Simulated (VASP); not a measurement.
# InSb (F-43m) in VASP: further runs

The runs below take InSb through single point, with PBEsol.

Program: VASP 6.6.1. These are calculated values, not measurements. Logs are shortened: lines on timing, memory, paths and dates and some standing lists are left out, and cuts for length are marked.

## Step 1: The cell of the first run

The structure is cubic, space group F-43m (No. 216). The conventional cell has a = 6.559 Å, b = 6.559 Å, c = 6.559 Å, α = 90.00°, β = 90.00°, γ = 90.00°. Within 3.7 Å of In (site symmetry -43m) lie 4 Sb at 2.84 Å. Sb (site symmetry -43m) has 4 In at 2.84 Å within 3.7 Å.

## Step 2: Single point, PBEsol

Contents of INCAR:

```
  PREC = Accurate
  ENCUT = 500
  EDIFF = 1E-6
  ISMEAR = 1
  SIGMA = 0.001
  LREAL = False
  LASPH = True
  NELM = 120
  ALGO = Normal
  ISIF = 2
  LWAVE = False
  LCHARG = False
  GGA = PS
  NBANDS = 16
  GGA_COMPAT = False
```

Contents of KPOINTS:

```
regular mesh
0
Gamma
  4 4 4
```

Contents of POSCAR:

```
InSb
1.0
    0.0000000000      3.2795130034      3.2795130034
    3.2795130034      0.0000000000      3.2795130034
    3.2795130034      3.2795130034      0.0000000000
In Sb
1 1
Direct
    0.0000000000      0.0000000000      0.0000000000
    0.2500000000      0.2500000000      0.2500000000
```

Potentials or basis: VASP PAW PBE potentials, release 64 (In_d, Sb).

Run with:

```sh
cat potpaw_PBE.64/In_d/POTCAR potpaw_PBE.64/Sb/POTCAR > POTCAR
mpirun -np 1 vasp_std > vasp.out
```

OUTCAR:

```text
PREC = Accurate
   ENCUT = 500
   EDIFF = 1E-6
   ISMEAR = 1
   LREAL = False
   LASPH = True
   NELM = 120
   ISIF = 2
   GGA = PS

 ion  position               nearest neighbor table
   1  0.000  0.000  0.000-   2 2.84   2 2.84   2 2.84   2 2.84
   2  0.250  0.250  0.250-   1 2.84   1 2.84   1 2.84   1 2.84

  LATTYP: Found a face centered cubic cell.
 ALAT       =     6.5590260068

  Lattice vectors:

 A1 = (   0.0000000000,   3.2795130034,   3.2795130034)
 A2 = (   3.2795130034,   0.0000000000,   3.2795130034)
 A3 = (   3.2795130034,   3.2795130034,   0.0000000000)

Analysis of symmetry for initial positions (statically):
=====================================================================
 Subroutine PRICEL returns:
 Original cell was already a primitive cell.

 Routine SETGRP: Setting up the symmetry group for a
 face centered cubic supercell.

 Subroutine GETGRP returns: Found 24 space group operations
 (whereof 24 operations were pure point group operations)
 out of a pool of 48 trial point group operations.

The static configuration has the point symmetry T_d .

Analysis of symmetry for dynamics (positions and initial velocities):
=====================================================================
 Subroutine PRICEL returns:
 Original cell was already a primitive cell.

 Routine SETGRP: Setting up the symmetry group for a
 face centered cubic supercell.

 Subroutine GETGRP returns: Found 24 space group operations
 (whereof 24 operations were pure point group operations)
 out of a pool of 48 trial point group operations.

The dynamic configuration has the point symmetry T_d .

 Subroutine INISYM returns: Found 24 space group operations
 (whereof 24 operations are pure point group operations),
 and found     1 'primitive' translations

----------------------------------------------------------------------------------------

                                     Primitive cell

  volume of cell :      70.5437

  direct lattice vectors                    reciprocal lattice vectors
     0.000000000  3.279513003  3.279513003    -0.152461661  0.152461661  0.152461661
     3.279513003  0.000000000  3.279513003     0.152461661 -0.152461661  0.152461661
     3.279513003  3.279513003  0.000000000     0.152461661  0.152461661 -0.152461661

  length of vectors
     4.637931767  4.637931767  4.637931767     0.264071343  0.264071343  0.264071343

  position of ions in fractional coordinates (direct lattice)
     0.000000000  0.000000000  0.000000000
     0.250000000  0.250000000  0.250000000

  ion indices of the primitive-cell ions
   primitive index   ion index
                 1           1
                 2           2

----------------------------------------------------------------------------------------

 KPOINTS: regular mesh

Automatic generation of k-mesh.
 Grid dimensions read from file:
 generate k-points for:    4    4    4

 Generating k-lattice:

  Cartesian coordinates                     Fractional coordinates (reciprocal lattice)
    -0.038115415  0.038115415  0.038115415     0.250000000  0.000000000  0.000000000
     0.038115415 -0.038115415  0.038115415     0.000000000  0.250000000  0.000000000
     0.038115415  0.038115415 -0.038115415     0.000000000  0.000000000  0.250000000

  Length of vectors
     0.066017836  0.066017836  0.066017836

  Shift w.r.t. Gamma in fractional coordinates (k-lattice)
     0.000000000  0.000000000  0.000000000

 Subroutine IBZKPT returns following result:
 ===========================================

 Found      8 irreducible k-points:

 Following reciprocal coordinates:
            Coordinates               Weight
  0.000000  0.000000  0.000000      1.000000
  0.250000  0.000000  0.000000      8.000000
  0.500000  0.000000  0.000000      4.000000
  0.250000  0.250000  0.000000      6.000000
  0.500000  0.250000  0.000000     24.000000
 -0.250000  0.250000  0.000000     12.000000
  0.500000  0.500000  0.000000      3.000000
 -0.250000  0.500000  0.250000      6.000000
   k-points           NKPTS =      8   k-points in BZ     NKDIM =      8   number of bands    NBANDS=     16
   number of dos      NEDOS =    301   number of ions     NIONS =      2
   total plane-waves  NPLWV =  46656
   dimension x,y,z NGX =    36 NGY =   36 NGZ =   36
   dimension x,y,z NGXF=    72 NGYF=   72 NGZF=   72
   ions per type =               1   1
   NGX,Y,Z   is equivalent  to a cutoff of  12.90, 12.90, 12.90 a.u.
   NGXF,Y,Z  is equivalent  to a cutoff of  25.81, 25.81, 25.81 a.u.
 SYSTEM =  unknown system
   PREC   = accura    normal or accurate (medium, high low for compatibility)
   ISTART =      0    job   : 0-new  1-cont  2-samecut
   ICHARG =      2    charge: 1-file 2-atom 10-const
   ISPIN  =      1    spin polarized calculation?
   LNONCOLLINEAR =      F non collinear calculations
   LSORBIT =      F    spin-orbit coupling
   LASPH  =      T    aspherical Exc in radial PAW
   ENCUT  =  500.0 eV  36.75 Ry    6.06 a.u.   8.46  8.46  8.46*2*pi/ulx,y,z
   NELM   =    120;   NELMIN=  2; NELMDL= -5     # of ELM steps
   EDIFF  = 0.1E-05   stopping-criterion for ELM
   LREAL  =      F    real-space projection
   EDIFFG = 0.1E-04   stopping-criterion for IOM
   NSW    =      0    number of steps for IOM
   IBRION =     -1    ionic relax: 0-MD 1-quasi-New 2-CG
   NFREE  =      0    steps in history (QN), initial steepest desc. (CG)
   ISIF   =      2    stress and relaxation
   ISYM   =      2    0-nonsym 1-usesym 2-fastsym
   POTIM  = 0.5000    time-step for ionic-motion
   TEBEG  =    0.0;   TEEND  =   0.0 temperature during run
   PSTRESS=    0.0 pullay stress
   NELECT =      18.0000    total number of electrons
   NUPDOWN=      -1.0000    fix difference up-down
   EMIN   =  10.00;   EMAX   =-10.00  energy-range for DOS
   EFERMI =   0.00;   METHOD = LEGACY
   ISMEAR =     1;   SIGMA  =   0.00  broadening in eV -4-tet -1-fermi 0-gaus
   EFERMI_NEDOS =   21; number of points for ismear=-14 and -15
   IALGO  =     38    algorithm
   IMIX   =      4    mixing-type and parameters
     AMIX     =   0.40;   BMIX     =  1.00
     AMIX_MAG =   1.60;   BMIX_MAG =  1.00
  volume/ion in A,a.u.               =      35.27       238.03
  Fermi-wavevector in a.u.,A,eV,Ry     =   1.038356  1.962208 14.669575  1.078183
  Thomas-Fermi vector in A             =   2.172837
   LORBIT       =      0    0 simple, 1 ext, 2 COOP (PROOUT), +10 PAW based schemes
   GGA     = PS    functional components
   LHFCALC =     F    Hartree Fock is set to
   AEXX    =    0.0000 exact exchange contribution
   IVDW    =     0    specifies the selected vdW correction
   LEPSILON=     F    determine dielectric tensor
   LRPA    =     F    only Hartree local field effects (RPA)
 non-spin polarized calculation
 Methfessel and Paxton  Order N= 1 SIGMA  =   0.00
  energy-cutoff  :      500.00
  volume of cell :       70.54
 maximum number of plane-waves:      1812
 NGX is ok and might be reduce to    36

 number of electron      18.0000000 magnetization

 Free energy of the ion-electron system (eV)
  ---------------------------------------------------
  ext. energy  EPLUGINS =         0.00000000
  ---------------------------------------------------
  free energy    TOTEN  =        -7.54858830 eV

  energy without entropy =       -7.54857663  energy(sigma->0) =       -7.54858441

 E-fermi :   4.6207     XC(G=0):  -8.6901

 val. band max:        4.6204649638   @ k =   0.0000   0.0000   0.0000
 cond. band min:       5.0155406171   @ k =   0.5000   0.0000   0.0000
 fundamental gap:      0.3950756532
 Fermi energy:         4.6206662741

 k-point     1 :       0.0000    0.0000    0.0000
  band No.  band energies     occupation
      1      -9.8748      2.00000
      2      -9.8748      2.00000
      3      -9.8748      2.00000
      4      -9.7997      2.00000
      5      -9.7997      2.00000
      6      -5.8996      2.00000
      7       4.1431      2.00000
      8       4.6205      1.33341
      9       4.6205      1.33340
     10       4.6205      1.33319
     11       7.5302      0.00000
     12       7.5302      0.00000
     13       7.5302      0.00000
     14      10.1433      0.00000
     15      12.8091      0.00000
     16      12.8091      0.00000

 k-point     2 :       0.2500    0.0000    0.0000
  band No.  band energies     occupation
      1      -9.8957      2.00000
      2      -9.8656      2.00000
      3      -9.8656      2.00000
      4      -9.7998      2.00000
      5      -9.7998      2.00000
      6      -5.3874      2.00000
      7       1.0168      2.00000
      8       4.0499      2.00000
      9       4.0499      2.00000
     10       5.3392      0.00000
     11       8.2431      0.00000
     12       8.2431      0.00000
     13       9.1608      0.00000
     14      11.3400      0.00000
     15      11.8191      0.00000
     16      11.8191      0.00000

 k-point     3 :       0.5000    0.0000    0.0000
  band No.  band energies     occupation
      1      -9.9162      2.00000
      2      -9.8582      2.00000
      3      -9.8582      2.00000
      4      -9.7980      2.00000
      5      -9.7980      2.00000
      6      -4.6116      2.00000
      7      -0.8842      2.00000
      8       3.6574      2.00000
      9       3.6574      2.00000
     10       5.0155      0.00000
     11       8.3677      0.00000
     12       8.3677      0.00000
     13      10.5812      0.00000
     14      12.5924      0.00000
     15      13.6508      0.00000
     16      13.6508      0.00000

 k-point     4 :       0.2500    0.2500    0.0000
  band No.  band energies     occupation
      1      -9.9120      2.00000
      2      -9.8557      2.00000
      3      -9.8557      2.00000
      4      -9.8073      2.00000
      5      -9.7956      2.00000
      6      -5.2072      2.00000
      7       0.9275      2.00000
      8       3.2504      2.00000
      9       3.2504      2.00000
     10       6.1302      0.00000
     11       6.9980      0.00000
     12       9.7930      0.00000
     13       9.7930      0.00000
     14      10.4873      0.00000
     15      13.1718      0.00000
     16      13.4318      0.00000

 k-point     5 :       0.5000    0.2500    0.0000
  band No.  band energies     occupation
      1      -9.9284      2.00000
      2      -9.8495      2.00000
      3      -9.8464      2.00000
      4      -9.8074      2.00000
      5      -9.7955      2.00000
      6      -4.3800      2.00000
      7      -0.7420      2.00000
      8       2.0535      2.00000
      9       2.9582      2.00000
     10       6.3007      0.00000
     11       8.1698      0.00000
     12       9.5453      0.00000
     13      10.1098      0.00000
     14      12.7353      0.00000
     15      13.8920      0.00000
     16      14.1344      0.00000

 k-point     6 :      -0.2500    0.2500    0.0000
  band No.  band energies     occupation
      1      -9.9168      2.00000
      2      -9.8549      2.00000
      3      -9.8548      2.00000
      4      -9.8014      2.00000
      5      -9.7998      2.00000
      6      -4.6858      2.00000
      7      -0.2546      2.00000
      8       1.9770      2.00000
      9       3.6051      2.00000
     10       6.5231      0.00000
     11       8.9479      0.00000
     12       9.0418      0.00000
     13       9.2141      0.00000
     14      11.3826      0.00000
     15      12.6141      0.00000
     16      14.2663      0.00000

 k-point     7 :       0.5000    0.5000    0.0000
  band No.  band energies     occupation
      1      -9.9456      2.00000
      2      -9.8359      2.00000
      3      -9.8359      2.00000
      4      -9.8166      2.00000
      5      -9.7914      2.00000
      6      -4.0389      2.00000
      7      -1.1931      2.00000
      8       2.4516      2.00000
      9       2.4516      2.00000
     10       5.8904      0.00000
     11       5.9196      0.00000
     12      12.5108      0.00000
     13      12.5108      0.00000
     14      13.0979      0.00000
     15      14.7598      0.00000
     16      14.8085      0.00000

 k-point     8 :      -0.2500    0.5000    0.2500
  band No.  band energies     occupation
      1      -9.9339      2.00000
      2      -9.8496      2.00000
      3      -9.8382      2.00000
      4      -9.8079      2.00000
      5      -9.7974      2.00000
      6      -4.0064      2.00000
      7      -1.0924      2.00000
      8       1.8708      2.00000
      9       1.9976      2.00000
     10       7.9613      0.00000
     11       8.5171      0.00000
     12       8.6996      0.00000
     13       9.4616      0.00000
     14      13.3637      0.00000
     15      14.1928      0.00000
     16      14.8673      0.00000

------------------------ aborting loop because EDIFF is reached ----------------------------------------

  FORCE on cell =-STRESS in cart. coord.  units (eV):
  Direction    XX          YY          ZZ          XY          YZ          ZX
  --------------------------------------------------------------------------------------
  -------------------------------------------------------------------------------------
  Total       -0.1120604     -0.1120604     -0.1120604      0.0000000      0.0000000      0.0000000
  in kB       -2.5450998     -2.5450998     -2.5450998      0.0000000      0.0000000      0.0000000
  external PRESSURE =      -2.5450998 kB  Pullay stress =       0.0000000 kB

 VOLUME and BASIS-vectors are now :
 -----------------------------------------------------------------------------
  energy-cutoff  :      500.00
  volume of cell :       70.54
      direct lattice vectors                 reciprocal lattice vectors
     0.000000000  3.279513003  3.279513003    -0.152461661  0.152461661  0.152461661
     3.279513003  0.000000000  3.279513003     0.152461661 -0.152461661  0.152461661
     3.279513003  3.279513003  0.000000000     0.152461661  0.152461661 -0.152461661

 POSITION                                       TOTAL-FORCE (eV/Angst)
 -----------------------------------------------------------------------------------
      0.00000      0.00000      0.00000         0.000000      0.000000     -0.000000
      1.63976      1.63976      1.63976        -0.000000     -0.000000      0.000000
 -----------------------------------------------------------------------------------
    total drift:                                0.000000      0.000000      0.000000

  FREE ENERGIE OF THE ION-ELECTRON SYSTEM (eV)
  ---------------------------------------------------
  free  energy   TOTEN  =        -7.5485883001 eV

  energy  without entropy=       -7.5485766326  energy(sigma->0) =       -7.54858441
```

Wall time 21 s (1 thread of Intel Xeon 8481C, shared host); peak memory 0.2 GiB.

What came out:

| Quantity | Value |
| --- | --- |
| Free energy | -7.5486 eV |
| Pressure | -0.3 GPa |
| Band gap on the k mesh | zero (filled and empty bands touch) |

Levels at points of the mesh, in eV from the Fermi level:
```tsv
k point	band 5	band 6	band 7	band 8	band 9	band 10	band 11	band 12	band 13	band 14
(0.00, 0.00, 0.00)	-14.42	-10.52	-0.48	0.00	0.00	0.00	2.91	2.91	2.91	5.52
(0.50, 0.00, 0.00)	-14.42	-9.23	-5.50	-0.96	-0.96	0.39	3.75	3.75	5.96	7.97
(0.50, 0.50, 0.00)	-14.41	-8.66	-5.81	-2.17	-2.17	1.27	1.30	7.89	7.89	8.48
```

Caveat: the k points lie up to 0.41 Å⁻¹ apart; semilocal functionals underestimate gaps, and a narrow one can read as zero; the PAW data sets were made with another functional, which shifts forces and pressure a little; spin-orbit coupling is left out, which moves the levels of the heavy elements.

## Step 3: Single point, PBEsol

Contents of INCAR:

```
SYSTEM = InSb
PREC     = Accurate       ! precision mode
ENCUT    = 500            ! plane-wave cutoff, eV
EDIFF    = 1E-6           ! SCF threshold, eV
ISMEAR   = 0              ! smearing method
SIGMA    = 0.5            ! smearing width, eV
LREAL    = .FALSE.        ! projectors in reciprocal space
LASPH    = .TRUE.         ! aspherical terms in the spheres
NELM     = 120            ! most SCF steps
ALGO     = Normal         ! electronic algorithm
ISIF     = 2              ! what is computed and relaxed
LWAVE    = .FALSE.        ! write WAVECAR
LCHARG   = .FALSE.        ! write CHGCAR
GGA      = PS             ! functional
NBANDS   = 16             ! bands
GGA_COMPAT= .FALSE.
```

Contents of KPOINTS:

```
Automatic mesh
0
G
  4 4 4
  0 0 0
```

POSCAR is that of step 2.

Potentials or basis: VASP PAW PBE potentials, release 64 (In_d, Sb).

Run with:

```sh
cat potpaw_PBE.64/In_d/POTCAR potpaw_PBE.64/Sb/POTCAR > POTCAR
mpirun -np 1 vasp_std > vasp.out
```

Wall time 14 s (1 thread of Intel Xeon (Emerald Rapids), shared host); peak memory 0.2 GiB.

Results (log left out):

| Property | Result |
| --- | --- |
| Free energy | -7.5692 eV |
| Pressure | -0.1 GPa |
| Band gap on the k mesh | zero (filled and empty bands touch) |

Levels at points of the mesh, in eV from the Fermi level:
| k point | band 7 | band 8 | band 9 | band 10 | band 11 | band 12 |
| --- | --- | --- | --- | --- | --- | --- |
| (0.00, 0.00, 0.00) | -0.54 | -0.07 | -0.07 | -0.07 | 2.85 | 2.85 |
| (0.50, 0.00, 0.00) | -5.57 | -1.03 | -1.03 | 0.33 | 3.69 | 3.69 |
| (0.50, 0.50, 0.00) | -5.87 | -2.23 | -2.23 | 1.21 | 1.24 | 7.83 |

Caveat: the k points lie up to 0.41 Å⁻¹ apart; so wide a smearing shifts energies and pressures; semilocal functionals underestimate gaps, and a narrow one can read as zero; the PAW data sets were made with another functional, which shifts forces and pressure a little; spin-orbit coupling is left out, which moves the levels of the heavy elements.

The gap in the log of VASP goes by the Fermi energy; the results here count the filled bands.